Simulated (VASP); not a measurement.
# Ti3N3Cl in VASP: notebook

Ti3N3Cl is run at these levels: PBE; tasks: relaxation of the atoms.

Everything below comes from runs of VASP 6.6.1. Logs are shortened: lines on timing, memory, paths and dates and some standing lists are left out, and cuts for length are marked.

**1. The cell of the first run**

The cell holds a slab with vacuum, 7 atoms: a = 3.003 Å, b = 3.003 Å, c = 21.554 Å, α = 90.00°, β = 90.00°, γ = 120.00°.

**2. Relaxation of the atoms, PBE**

INCAR

```
SYSTEM = Ti3N3Cl
ALGO = Normal
DIPOL = 0.5 0.5 0.358
EDIFF = 1E-6
EDIFFG = -0.025
ENCUT = 520
GGA = PE
IBRION = 2
IDIPOL = 3
ISIF = 2
ISMEAR = 0
LASPH = .True.
LCHARG = .False.
LDIPOL = .True.
LREAL = .False.
LWAVE = .False.
NELM = 100
NSW = 36
PREC = Accurate
SIGMA = 0.1
```

KPOINTS

```
k-points
0
Gamma
  9 9 1
  0 0 0
```

POSCAR

```
Ti3N3Cl
1.0
    3.0028555065      0.0000000000      0.0000000000
   -1.5014277533      2.6005491526      0.0000000000
    0.0000000000      0.0000000000     21.5541471875
N Ti Cl
3 3 1
Selective dynamics
Direct
    0.3333333333      0.6666666667      0.1855791354  F F F
    0.0000000000      0.0000000000      0.2993308526  F F F
    0.6666666667      0.3333333333      0.4147299349  F F F
    0.6666666667      0.3333333333      0.2424549940  F F F
    0.3333333333      0.6666666667      0.3575097833  F F F
    0.0000000000      0.0000000000      0.4664599856  F F F
    0.3333333333      0.6666666667      0.5382373927  F F T
```

Potentials or basis: VASP PAW PBE potentials, release 64 (N, Ti_sv, Cl).

The run is started by

```console
$ cat potpaw_PBE.64/N/POTCAR potpaw_PBE.64/Ti_sv/POTCAR potpaw_PBE.64/Cl/POTCAR > POTCAR
$ mpirun -np 1 vasp_std > vasp.out
```

OUTCAR:

```text
SYSTEM = Ti3N3Cl
   EDIFF = 1E-6
   EDIFFG = -0.025
   ENCUT = 520
   GGA = PE
   IBRION = 2
   ISIF = 2
   ISMEAR = 0
   LASPH = .True.
   LREAL = .False.
   NELM = 100
   NSW = 36
   PREC = Accurate

 ion  position               nearest neighbor table
   1  0.333  0.667  0.186-   4 2.12   4 2.12   4 2.12
   2  0.000  0.000  0.299-   4 2.12   4 2.12   4 2.12   5 2.14   5 2.14   5 2.14
   3  0.667  0.333  0.415-   6 2.06   6 2.06   6 2.06   5 2.13   5 2.13   5 2.13
   4  0.667  0.333  0.242-   1 2.12   2 2.12   1 2.12   2 2.12   2 2.12   1 2.12
   5  0.333  0.667  0.358-   3 2.13   3 2.13   3 2.13   2 2.14   2 2.14   2 2.14   6 2.92   6 2.92
                             6 2.92
   6  0.000  0.000  0.466-   3 2.06   3 2.06   3 2.06   7 2.32   7 2.32   7 2.32   5 2.92   5 2.92
                             5 2.92
   7  0.333  0.667  0.538-   6 2.32   6 2.32   6 2.32

  LATTYP: Found a hexagonal cell.
 ALAT       =     3.0028555065
 C/A-ratio  =     7.1778835648

  Lattice vectors:

 A1 = (   3.0028555065,   0.0000000000,   0.0000000000)
 A2 = (  -1.5014277533,   2.6005491526,   0.0000000000)
 A3 = (   0.0000000000,   0.0000000000,  21.5541471875)

Analysis of symmetry for initial positions (statically):
=====================================================================
 Subroutine PRICEL returns:
 Original cell was already a primitive cell.

 Routine SETGRP: Setting up the symmetry group for a
 hexagonal supercell.

 Subroutine GETGRP returns: Found  6 space group operations
 (whereof  6 operations were pure point group operations)
 out of a pool of 24 trial point group operations.

The static configuration has the point symmetry C_3v.

Analysis of symmetry for dynamics (positions and initial velocities):
=====================================================================
 Subroutine PRICEL returns:
 Original cell was already a primitive cell.

 Routine SETGRP: Setting up the symmetry group for a
 hexagonal supercell.

 Subroutine GETGRP returns: Found  6 space group operations
 (whereof  6 operations were pure point group operations)
 out of a pool of 24 trial point group operations.

The dynamic configuration has the point symmetry C_3v.

Analysis of constrained symmetry for selective dynamics:
=====================================================================
 Subroutine PRICEL returns:
 Original cell was already a primitive cell.

 Routine SETGRP: Setting up the symmetry group for a
 hexagonal supercell.

 Subroutine GETGRP returns: Found  6 space group operations
 (whereof  6 operations were pure point group operations)
 out of a pool of 24 trial point group operations.

The constrained configuration has the point symmetry C_3v.

 Subroutine INISYM returns: Found  6 space group operations
 (whereof  6 operations are pure point group operations),
 and found     1 'primitive' translations

----------------------------------------------------------------------------------------

                                     Primitive cell

  volume of cell :     168.3179

  direct lattice vectors                    reciprocal lattice vectors
     3.002855506  0.000000000  0.000000000     0.333016357  0.192267083  0.000000000
    -1.501427753  2.600549153  0.000000000     0.000000000  0.384534166  0.000000000
     0.000000000  0.000000000 21.554147187     0.000000000  0.000000000  0.046394784

  length of vectors
     3.002855506  3.002855507 21.554147187     0.384534166  0.384534166  0.046394784

  position of ions in fractional coordinates (direct lattice)
     0.333333333  0.666666667  0.185579135
     0.000000000  0.000000000  0.299330853
     0.666666667  0.333333333  0.414729935
     0.666666667  0.333333333  0.242454994
     0.333333333  0.666666667  0.357509783
     0.000000000  0.000000000  0.466459986
     0.333333333  0.666666667  0.538237393

  ion indices of the primitive-cell ions
   primitive index   ion index
                 1           1
                 2           2
                 3           3
                 4           4
                 5           5
                 6           6
                 7           7

----------------------------------------------------------------------------------------

 KPOINTS: k-points

Automatic generation of k-mesh.
 Grid dimensions read from file:
 generate k-points for:    9    9    1

 Generating k-lattice:

  Cartesian coordinates                     Fractional coordinates (reciprocal lattice)
     0.037001817  0.021363009  0.000000000     0.111111111  0.000000000  0.000000000
     0.000000000  0.042726018  0.000000000     0.000000000  0.111111111  0.000000000
     0.000000000  0.000000000  0.046394784     0.000000000  0.000000000  1.000000000

  Length of vectors
     0.042726018  0.042726018  0.046394784

  Shift w.r.t. Gamma in fractional coordinates (k-lattice)
     0.000000000  0.000000000  0.000000000

 Subroutine IBZKPT returns following result:
 ===========================================

 Found     12 irreducible k-points:

 Following reciprocal coordinates:
            Coordinates               Weight
  0.000000  0.000000  0.000000      1.000000
  0.111111  0.000000  0.000000      6.000000
  0.222222  0.000000  0.000000      6.000000
  0.333333  0.000000  0.000000      6.000000
  0.444444  0.000000  0.000000      6.000000
  0.111111  0.111111  0.000000      6.000000
  0.222222  0.111111  0.000000     12.000000
  0.333333  0.111111  0.000000     12.000000
  0.444444  0.111111  0.000000      6.000000
  0.222222  0.222222  0.000000      6.000000
  0.333333  0.222222  0.000000     12.000000
  0.333333  0.333333  0.000000      2.000000
   k-points           NKPTS =     12   k-points in BZ     NKDIM =     12   number of bands    NBANDS=     34
   number of dos      NEDOS =    301   number of ions     NIONS =      7
   total plane-waves  NPLWV =  92160
   dimension x,y,z NGX =    24 NGY =   24 NGZ =  160
   dimension x,y,z NGXF=    48 NGYF=   48 NGZF=  320
   ions per type =               3   3   1
   NGX,Y,Z   is equivalent  to a cutoff of  13.29, 13.29, 12.34 a.u.
   NGXF,Y,Z  is equivalent  to a cutoff of  26.57, 26.57, 24.68 a.u.
 SYSTEM =  Ti3N3Cl
   PREC   = accura    normal or accurate (medium, high low for compatibility)
   ISTART =      0    job   : 0-new  1-cont  2-samecut
   ICHARG =      2    charge: 1-file 2-atom 10-const
   ISPIN  =      1    spin polarized calculation?
   LNONCOLLINEAR =      F non collinear calculations
   LSORBIT =      F    spin-orbit coupling
   LASPH  =      T    aspherical Exc in radial PAW
   ENCUT  =  520.0 eV  38.22 Ry    6.18 a.u.   5.58  5.58 40.08*2*pi/ulx,y,z
   NELM   =    100;   NELMIN=  2; NELMDL= -5     # of ELM steps
   EDIFF  = 0.1E-05   stopping-criterion for ELM
   LREAL  =      F    real-space projection
   EDIFFG = -.3E-01   stopping-criterion for IOM
   NSW    =     36    number of steps for IOM
   IBRION =      2    ionic relax: 0-MD 1-quasi-New 2-CG
   NFREE  =      1    steps in history (QN), initial steepest desc. (CG)
   ISIF   =      2    stress and relaxation
   ISYM   =      2    0-nonsym 1-usesym 2-fastsym
   POTIM  = 0.5000    time-step for ionic-motion
   TEBEG  =    0.0;   TEEND  =   0.0 temperature during run
   PSTRESS=    0.0 pullay stress
   NELECT =      58.0000    total number of electrons
   NUPDOWN=      -1.0000    fix difference up-down
   EMIN   =  10.00;   EMAX   =-10.00  energy-range for DOS
   EFERMI =   0.00;   METHOD = LEGACY
   ISMEAR =     0;   SIGMA  =   0.10  broadening in eV -4-tet -1-fermi 0-gaus
   EFERMI_NEDOS =   21; number of points for ismear=-14 and -15
   IALGO  =     38    algorithm
   IMIX   =      4    mixing-type and parameters
     AMIX     =   0.40;   BMIX     =  1.00
     AMIX_MAG =   1.60;   BMIX_MAG =  1.00
  volume/ion in A,a.u.               =      24.05       162.27
  Fermi-wavevector in a.u.,A,eV,Ry     =   1.147733  2.168900 17.922820  1.317290
  Thomas-Fermi vector in A             =   2.284411
   LORBIT       =      0    0 simple, 1 ext, 2 COOP (PROOUT), +10 PAW based schemes
   GGA     = PE    functional components
   LHFCALC =     F    Hartree Fock is set to
   AEXX    =    0.0000 exact exchange contribution
   IVDW    =     0    specifies the selected vdW correction
   LEPSILON=     F    determine dielectric tensor
   LRPA    =     F    only Hartree local field effects (RPA)
 conjugate gradient relaxation of ions
 non-spin polarized calculation
 Gauss-broadening in eV      SIGMA  =   0.10
  energy-cutoff  :      520.00
  volume of cell :      168.32
 maximum number of plane-waves:      4581
 NGX is ok and might be reduce to    24

 dipolmoment           0.000000      0.000000      0.483371 electrons x Angstroem

--------------------------------------- Ionic step        1  -------------------------------------------

 number of electron      58.0000012 magnetization

 Free energy of the ion-electron system (eV)
  ---------------------------------------------------
  ext. energy  EPLUGINS =         0.00000000
  ---------------------------------------------------
  free energy    TOTEN  =       -58.72969769 eV

  energy without entropy =      -58.72083186  energy(sigma->0) =      -58.72526478

------------------------ aborting loop because EDIFF is reached ----------------------------------------

  FORCE on cell =-STRESS in cart. coord.  units (eV):
  Direction    XX          YY          ZZ          XY          YZ          ZX
  --------------------------------------------------------------------------------------
  -------------------------------------------------------------------------------------
  Total        4.5434337      4.5434337      0.4267892     -0.0000000     -0.0000000      0.0000000
  in kB       43.2478405     43.2478405      4.0625028     -0.0000000     -0.0000000      0.0000000
  external PRESSURE =      30.1860613 kB  Pullay stress =       0.0000000 kB
[... 69 lines left out ...]
--------------------------------------- Ionic step        3  -------------------------------------------

 number of electron      58.0000013 magnetization

 dipolmoment           0.000000      0.000000     -0.178111 electrons x Angstroem

 Free energy of the ion-electron system (eV)
  ---------------------------------------------------
  ext. energy  EPLUGINS =         0.00000000
  ---------------------------------------------------
  free energy    TOTEN  =       -58.98301159 eV

  energy without entropy =      -58.97249192  energy(sigma->0) =      -58.97775176

 E-fermi :   0.8261     XC(G=0):  -6.1774

 val. band max:        0.7085747588   @ k =   0.1111   0.0000   0.0000
 cond. band min:       0.8778294580   @ k =   0.0000   0.0000   0.0000
 fundamental gap:      0.1692546992
 Fermi energy:         0.8260707518

 k-point     1 :       0.0000    0.0000    0.0000
  band No.  band energies     occupation
      1     -56.9048      2.00000
      2     -56.8348      2.00000
      3     -55.7652      2.00000
      4     -33.4511      2.00000
      5     -33.0556      2.00000
      6     -32.9612      2.00000
[... 433 lines left out ...]
     33       2.5885      0.00000
     34       2.7492      0.00000

------------------------ aborting loop because EDIFF is reached ----------------------------------------

 vacuum level on the upper side and lower side of the slab       (xc-potential included)        -2.022         1.911

  FORCE on cell =-STRESS in cart. coord.  units (eV):
  Direction    XX          YY          ZZ          XY          YZ          ZX
  --------------------------------------------------------------------------------------
  -------------------------------------------------------------------------------------
  Total        2.8767949      2.8767949     -3.7465692     -0.0000000      0.0000000      0.0000000
  in kB       27.3835116     27.3835116    -35.6626812     -0.0000000      0.0000000      0.0000000
  external PRESSURE =       6.3681140 kB  Pullay stress =       0.0000000 kB
[... 22 lines left out ...]
  FREE ENERGIE OF THE ION-ELECTRON SYSTEM (eV)
  ---------------------------------------------------
  free  energy   TOTEN  =       -58.9830115937 eV

  energy  without entropy=      -58.9724919204  energy(sigma->0) =      -58.97775176

 reached required accuracy - stopping structural energy minimisation

 vacuum level on the upper side and lower side of the slab         4.885         9.009
```

Run time: 5.1 min. Hardware: 1 thread of Intel Xeon (Emerald Rapids), shared host; peak memory 0.33 GiB.

Results:

```yaml
Free_energy: -58.9830 eV
Energy_gained_by_relaxing: 36.2 meV/atom
Ionic_steps: 3
Band_gap_on_the_k_mesh: zero (bands 29 and 30 overlap by 0.25 eV)
```

Step by step:
```
step  energy change (eV)  largest force on free atoms (eV/Å)  pressure (GPa)
   1              0.0000                              2.5841            3.02
   2             -0.2154                              0.9291            1.49
   3             -0.2533                              0.0109            0.64
```

Final structure:
```
N Ti Cl
1.0
     3.00286    0.00000    0.00000
    -1.50143    2.60055    0.00000
     0.00000    0.00000   21.55415
N Ti Cl
3 3 1
Direct
  0.33333 0.66667 0.18558
  0.00000 0.00000 0.29933
  0.66667 0.33333 0.41473
  0.66667 0.33333 0.24246
  0.33333 0.66667 0.35751
  0.00000 0.00000 0.46646
  0.33333 0.66667 0.54796
```

**3. Relaxation of the atoms, PBE**

INCAR

```
SYSTEM = Ti3N3Cl
PREC     = Accurate       ! precision mode
ENCUT    = 520            ! plane-wave cutoff, eV
EDIFF    = 1E-6           ! SCF threshold, eV
ISMEAR   = 0              ! smearing method
SIGMA    = 0.1            ! smearing width, eV
LREAL    = .False.        ! projectors in reciprocal space
LASPH    = .True.         ! aspherical terms in the spheres
NELM     = 60             ! most SCF steps
ALGO     = Normal         ! electronic algorithm
ISIF     = 2              ! what is computed and relaxed
LWAVE    = .False.        ! write WAVECAR
LCHARG   = .False.        ! write CHGCAR
LDIPOL   = .True.       
IDIPOL   = 3            
DIPOL    = 0.5 0.5 0.358
GGA      = PE             ! functional
IBRION   = 2              ! ionic algorithm
NSW      = 36             ! ionic steps
EDIFFG   = -0.025         ! ionic threshold
```

KPOINTS

```
Automatic mesh
0
Gamma
  9 9 1
  0 0 0
```

POSCAR, as its differences from that of step 2:

```diff
@@ -15,2 +15,2 @@
     0.0000000000      0.0000000000      0.4664599856  F F F
-    0.3333333333      0.6666666667      0.5382373927  F F T
+    0.6666666667      0.3333333333      0.5382373927  F F T
```

Potentials or basis: VASP PAW PBE potentials, release 64 (N, Ti_sv, Cl).

The run is started by

```console
$ cat potpaw_PBE.64/N/POTCAR potpaw_PBE.64/Ti_sv/POTCAR potpaw_PBE.64/Cl/POTCAR > POTCAR
$ mpirun -np 1 vasp_std > vasp.out
```

Run time: 10 min. Hardware: 1 thread of Intel Xeon 8481C, shared host; peak memory 0.33 GiB.

The run converged. Its results:

```
Free energy               : -59.0406 eV
Energy gained by relaxing : 36.0 meV/atom
Ionic steps               : 3
Band gap on the k mesh    : zero (bands 29 and 30 overlap by 0.05 eV)
```

Step by step:
```
step  energy change (eV)  largest force on free atoms (eV/Å)  pressure (GPa)
   1              0.0000                              2.6457            2.74
   2             -0.2194                              0.8678            1.23
   3             -0.2517                              0.0186            0.47
```

Final structure:
```yaml
crystal:
  lattice:
    - [3.00286, 0.00000, 0.00000]
    - [-1.50143, 2.60055, 0.00000]
    - [0.00000, 0.00000, 21.55415]
  atoms:
    - { symbol: N, position: [0.33333, 0.66667, 0.18558] }
    - { symbol: N, position: [0.00000, 0.00000, 0.29933] }
    - { symbol: N, position: [0.66667, 0.33333, 0.41473] }
    - { symbol: Ti, position: [0.66667, 0.33333, 0.24246] }
    - { symbol: Ti, position: [0.33333, 0.66667, 0.35751] }
    - { symbol: Ti, position: [0.00000, 0.00000, 0.46646] }
    - { symbol: Cl, position: [0.66667, 0.33333, 0.54779] }
```

Levels at points of the mesh, in eV from the Fermi level:
| k point | band 27 | band 28 | band 29 | band 30 | band 31 | band 32 |
| --- | --- | --- | --- | --- | --- | --- |
| (0.00, 0.00, 0.00) | -0.39 | -0.39 | 0.14 | 0.14 | 0.14 | 1.38 |

The gap in the log of VASP goes by the Fermi energy; the results here count the filled bands.